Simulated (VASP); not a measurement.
# Si (Fd-3m) in VASP: notebook

Si is run at these levels: PBE, LDA; tasks: single point.

All numbers are computed with VASP 6.6.1; they aren't measurements. Logs are shortened: lines on timing, memory, paths and dates and some standing lists are left out, and cuts for length are marked.

### Step 1. The cell of the first run

It takes space group Fd-3m (No. 227, cubic). The conventional cell has a = 5.470 Å, b = 5.470 Å, c = 5.470 Å, α = 90.00°, β = 90.00°, γ = 90.00°. Within 3.1 Å of Si (site symmetry -43m) lie 4 Si at 2.37 Å.

### Step 2. Single point, PBE

Input file INCAR:

```
SYSTEM = Si
PREC = Accurate
ENCUT = 500
EDIFF = 1E-6
ISMEAR = 0
SIGMA = 0.01
LREAL = .FALSE.
LASPH = .TRUE.
NELM = 120
ALGO = Normal
ISIF = 2
LWAVE = .FALSE.
LCHARG = .FALSE.
GGA = PE
NBANDS = 11
GGA_COMPAT = .FALSE.
```

Input file KPOINTS:

```
regular mesh
0
G
  9 9 9
  0 0 0
```

Input file POSCAR:

```
Si
1.0
    0.0000000000      2.7350069755      2.7350069755
    2.7350069755      0.0000000000      2.7350069755
    2.7350069755      2.7350069755      0.0000000000
Si
2
Direct
    0.7499999999      0.7499999999      0.7499999999
    0.4999999999      0.4999999999      0.4999999999
```

Potentials or basis: VASP PAW PBE potentials, release 64 (Si).

Started as:

```bash
$ cat potpaw_PBE.64/Si/POTCAR > POTCAR
$ mpirun -np 1 vasp_std > vasp.out
```

OUTCAR:

```text
SYSTEM = Si
   PREC = Accurate
   ENCUT = 500
   EDIFF = 1E-6
   ISMEAR = 0
   LREAL = .FALSE.
   LASPH = .TRUE.
   NELM = 120
   ISIF = 2
   GGA = PE

 ion  position               nearest neighbor table
   1  0.750  0.750  0.750-   2 2.37   2 2.37   2 2.37   2 2.37
   2  0.500  0.500  0.500-   1 2.37   1 2.37   1 2.37   1 2.37

  LATTYP: Found a face centered cubic cell.
 ALAT       =     5.4700139510

  Lattice vectors:

 A1 = (   0.0000000000,   2.7350069755,   2.7350069755)
 A2 = (   2.7350069755,   0.0000000000,   2.7350069755)
 A3 = (   2.7350069755,   2.7350069755,   0.0000000000)

Analysis of symmetry for initial positions (statically):
=====================================================================
 Subroutine PRICEL returns:
 Original cell was already a primitive cell.

 Routine SETGRP: Setting up the symmetry group for a
 face centered cubic supercell.

 Subroutine GETGRP returns: Found 48 space group operations
 (whereof 24 operations were pure point group operations)
 out of a pool of 48 trial point group operations.

The static configuration has the point symmetry T_d .
 The point group associated with its full space group is O_h .

Analysis of symmetry for dynamics (positions and initial velocities):
=====================================================================
 Subroutine PRICEL returns:
 Original cell was already a primitive cell.

 Routine SETGRP: Setting up the symmetry group for a
 face centered cubic supercell.

 Subroutine GETGRP returns: Found 48 space group operations
 (whereof 24 operations were pure point group operations)
 out of a pool of 48 trial point group operations.

The dynamic configuration has the point symmetry T_d .
 The point group associated with its full space group is O_h .

 Subroutine INISYM returns: Found 48 space group operations
 (whereof 24 operations are pure point group operations),
 and found     1 'primitive' translations

----------------------------------------------------------------------------------------

                                     Primitive cell

  volume of cell :      40.9171

  direct lattice vectors                    reciprocal lattice vectors
     0.000000000  2.735006976  2.735006976    -0.182814890  0.182814890  0.182814890
     2.735006976  0.000000000  2.735006976     0.182814890 -0.182814890  0.182814890
     2.735006976  2.735006976  0.000000000     0.182814890  0.182814890 -0.182814890

  length of vectors
     3.867883958  3.867883958  3.867883958     0.316644678  0.316644678  0.316644678

  position of ions in fractional coordinates (direct lattice)
     0.750000000  0.750000000  0.750000000
     0.500000000  0.500000000  0.500000000

  ion indices of the primitive-cell ions
   primitive index   ion index
                 1           1
                 2           2

----------------------------------------------------------------------------------------

 KPOINTS: regular mesh

Automatic generation of k-mesh.
 Grid dimensions read from file:
 generate k-points for:    9    9    9

 Generating k-lattice:

  Cartesian coordinates                     Fractional coordinates (reciprocal lattice)
    -0.020312766  0.020312766  0.020312766     0.111111111  0.000000000  0.000000000
     0.020312766 -0.020312766  0.020312766     0.000000000  0.111111111  0.000000000
     0.020312766  0.020312766 -0.020312766     0.000000000  0.000000000  0.111111111

  Length of vectors
     0.035182742  0.035182742  0.035182742

  Shift w.r.t. Gamma in fractional coordinates (k-lattice)
     0.000000000  0.000000000  0.000000000

 Subroutine IBZKPT returns following result:
 ===========================================

 Found     35 irreducible k-points:

 Following reciprocal coordinates:
            Coordinates               Weight
  0.000000  0.000000  0.000000      1.000000
  0.111111  0.000000  0.000000      8.000000
  0.222222  0.000000  0.000000      8.000000
  0.333333  0.000000  0.000000      8.000000
  0.444444  0.000000  0.000000      8.000000
  0.111111  0.111111  0.000000      6.000000
[... 16 lines left out ...]
 -0.333333  0.333333  0.000000     12.000000
  0.444444  0.444444  0.000000      6.000000
 [... further k-points ...]
   k-points           NKPTS =     35   k-points in BZ     NKDIM =     35   number of bands    NBANDS=     11
   number of dos      NEDOS =    301   number of ions     NIONS =      2
   total plane-waves  NPLWV =  21952
   dimension x,y,z NGX =    28 NGY =   28 NGZ =   28
   dimension x,y,z NGXF=    56 NGYF=   56 NGZF=   56
   ions per type =               2
   NGX,Y,Z   is equivalent  to a cutoff of  12.03, 12.03, 12.03 a.u.
   NGXF,Y,Z  is equivalent  to a cutoff of  24.07, 24.07, 24.07 a.u.
 SYSTEM =  Si
   PREC   = accura    normal or accurate (medium, high low for compatibility)
   ISTART =      0    job   : 0-new  1-cont  2-samecut
   ICHARG =      2    charge: 1-file 2-atom 10-const
   ISPIN  =      1    spin polarized calculation?
   LNONCOLLINEAR =      F non collinear calculations
   LSORBIT =      F    spin-orbit coupling
   LASPH  =      T    aspherical Exc in radial PAW
   ENCUT  =  500.0 eV  36.75 Ry    6.06 a.u.   7.05  7.05  7.05*2*pi/ulx,y,z
   NELM   =    120;   NELMIN=  2; NELMDL= -5     # of ELM steps
   EDIFF  = 0.1E-05   stopping-criterion for ELM
   LREAL  =      F    real-space projection
   EDIFFG = 0.1E-04   stopping-criterion for IOM
   NSW    =      0    number of steps for IOM
   IBRION =     -1    ionic relax: 0-MD 1-quasi-New 2-CG
   NFREE  =      0    steps in history (QN), initial steepest desc. (CG)
   ISIF   =      2    stress and relaxation
   ISYM   =      2    0-nonsym 1-usesym 2-fastsym
   POTIM  = 0.5000    time-step for ionic-motion
   TEBEG  =    0.0;   TEEND  =   0.0 temperature during run
   PSTRESS=    0.0 pullay stress
   NELECT =       8.0000    total number of electrons
   NUPDOWN=      -1.0000    fix difference up-down
   EMIN   =  10.00;   EMAX   =-10.00  energy-range for DOS
   EFERMI =   0.00;   METHOD = LEGACY
   ISMEAR =     0;   SIGMA  =   0.01  broadening in eV -4-tet -1-fermi 0-gaus
   EFERMI_NEDOS =   21; number of points for ismear=-14 and -15
   IALGO  =     38    algorithm
   IMIX   =      4    mixing-type and parameters
     AMIX     =   0.40;   BMIX     =  1.00
     AMIX_MAG =   1.60;   BMIX_MAG =  1.00
  volume/ion in A,a.u.               =      20.46       138.06
  Fermi-wavevector in a.u.,A,eV,Ry     =   0.950174  1.795568 12.283752  0.902830
  Thomas-Fermi vector in A             =   2.078526
   LORBIT       =      0    0 simple, 1 ext, 2 COOP (PROOUT), +10 PAW based schemes
   GGA     = PE    functional components
   LHFCALC =     F    Hartree Fock is set to
   AEXX    =    0.0000 exact exchange contribution
   IVDW    =     0    specifies the selected vdW correction
   LEPSILON=     F    determine dielectric tensor
   LRPA    =     F    only Hartree local field effects (RPA)
 non-spin polarized calculation
 Gauss-broadening in eV      SIGMA  =   0.01
  energy-cutoff  :      500.00
  volume of cell :       40.92
 maximum number of plane-waves:      1049
   NGX = 15   NGY = 15   NGZ = 15

 number of electron       8.0000000 magnetization

 Free energy of the ion-electron system (eV)
  ---------------------------------------------------
  ext. energy  EPLUGINS =         0.00000000
  ---------------------------------------------------
  free energy    TOTEN  =       -10.84825980 eV

  energy without entropy =      -10.84825980  energy(sigma->0) =      -10.84825980

 E-fermi :   5.6821     XC(G=0):  -9.3244

 val. band max:        5.6094062181   @ k =   0.0000   0.0000   0.0000
 cond. band min:       6.2338391082   @ k =   0.4444   0.4444   0.0000
 fundamental gap:      0.6244328902
 Fermi energy:         5.6821369006

 k-point     1 :       0.0000    0.0000    0.0000
  band No.  band energies     occupation
      1      -6.2006      2.00000
      2       5.6094      2.00000
      3       5.6094      2.00000
      4       5.6094      2.00000
      5       8.1659      0.00000
      6       8.1659      0.00000
      7       8.1659      0.00000
      8       8.7352      0.00000
      9      13.3181      0.00000
     10      13.3181      0.00000
     11      13.4838      0.00000

 k-point     2 :       0.1111    0.0000    0.0000
  band No.  band energies     occupation
      1      -6.0420      2.00000
      2       4.2705      2.00000
      3       5.3774      2.00000
      4       5.3774      2.00000
      5       8.0968      0.00000
      6       8.5080      0.00000
      7       8.5080      0.00000
      8       9.8948      0.00000
      9      12.9123      0.00000
     10      12.9123      0.00000
     11      14.1211      0.00000

 k-point     3 :       0.2222    0.0000    0.0000
  band No.  band energies     occupation
      1      -5.5766      2.00000
      2       2.2218      2.00000
      3       4.9609      2.00000
      4       4.9609      2.00000
      5       7.6717      0.00000
      6       9.0320      0.00000
      7       9.0320      0.00000
      8      11.8763      0.00000
      9      12.6887      0.00000
     10      12.6887      0.00000
     11      14.6366      0.00000

 k-point     4 :       0.3333    0.0000    0.0000
  band No.  band energies     occupation
      1      -4.8514      2.00000
      2       0.3420      2.00000
      3       4.6275      2.00000
      4       4.6275      2.00000
      5       7.2995      0.00000
      6       9.1126      0.00000
      7       9.1126      0.00000
      8      13.3898      0.00000
      9      13.5630      0.00000
     10      13.5630      0.00000
     11      14.5857      0.00000
[... 239 lines left out ...]
 k-point    22 :      -0.4444    0.3333    0.0000
  band No.  band energies     occupation
      1      -2.8328      2.00000
      2      -1.2920      2.00000
      3       1.6563      2.00000
      4       3.1940      2.00000
      5       6.8076      0.00000
      6       9.2443      0.00000
      7      12.7667      0.00000
      8      12.8591      0.00000
      9      14.9635      0.00000
     10      15.0419      0.00000
     11      18.9881      0.00000

 k-point    23 :      -0.3333    0.3333    0.0000
  band No.  band energies     occupation
      1      -3.0061      2.00000
      2      -1.1022      2.00000
      3       1.3022      2.00000
      4       3.5419      2.00000
      5       7.1978      0.00000
      6      11.3857      0.00000
      7      12.0147      0.00000
      8      12.5765      0.00000
      9      12.9003      0.00000
     10      13.2611      0.00000
     11      19.8449      0.00000

 k-point    24 :       0.4444    0.4444    0.0000
  band No.  band energies     occupation
      1      -2.9444      2.00000
      2      -1.2616      2.00000
      3       2.8651      2.00000
      4       2.8651      2.00000
      5       6.2338      0.00000
      6       6.6341      0.00000
      7      14.8225      0.00000
      8      14.8225      0.00000
      9      17.0652      0.00000
     10      17.2473      0.00000
     11      17.2508      0.00000

 [... further k-points ...]
[... 5 lines left out ...]
  --------------------------------------------------------------------------------------
  -------------------------------------------------------------------------------------
  Total       -0.0165758     -0.0165758     -0.0165758      0.0000000     -0.0000000      0.0000000
  in kB       -0.6490516     -0.6490516     -0.6490516      0.0000000     -0.0000000      0.0000000
  external PRESSURE =      -0.6490516 kB  Pullay stress =       0.0000000 kB

 VOLUME and BASIS-vectors are now :
 -----------------------------------------------------------------------------
  energy-cutoff  :      500.00
  volume of cell :       40.92
      direct lattice vectors                 reciprocal lattice vectors
     0.000000000  2.735006976  2.735006976    -0.182814890  0.182814890  0.182814890
     2.735006976  0.000000000  2.735006976     0.182814890 -0.182814890  0.182814890
     2.735006976  2.735006976  0.000000000     0.182814890  0.182814890 -0.182814890

 POSITION                                       TOTAL-FORCE (eV/Angst)
 -----------------------------------------------------------------------------------
      4.10251      4.10251      4.10251         0.000000      0.000000      0.000000
      2.73501      2.73501      2.73501        -0.000000     -0.000000     -0.000000
 -----------------------------------------------------------------------------------
    total drift:                                0.000000      0.000000     -0.000000

  FREE ENERGIE OF THE ION-ELECTRON SYSTEM (eV)
  ---------------------------------------------------
  free  energy   TOTEN  =       -10.8482598031 eV

  energy  without entropy=      -10.8482598031  energy(sigma->0) =      -10.84825980
```

Wall time 11 s (1 thread of Intel Xeon (Emerald Rapids), shared host); peak memory 0.15 GiB.

What came out:

```yaml
Free_energy: -10.8483 eV
Pressure: -0.1 GPa
Band_gap_on_the_k_mesh: 0.62 eV (least direct gap 2.56 eV)
```

Caveat: an odd mesh through Γ misses points on the zone boundary, where band edges can lie.

(Part 1 of 3 ends here.)
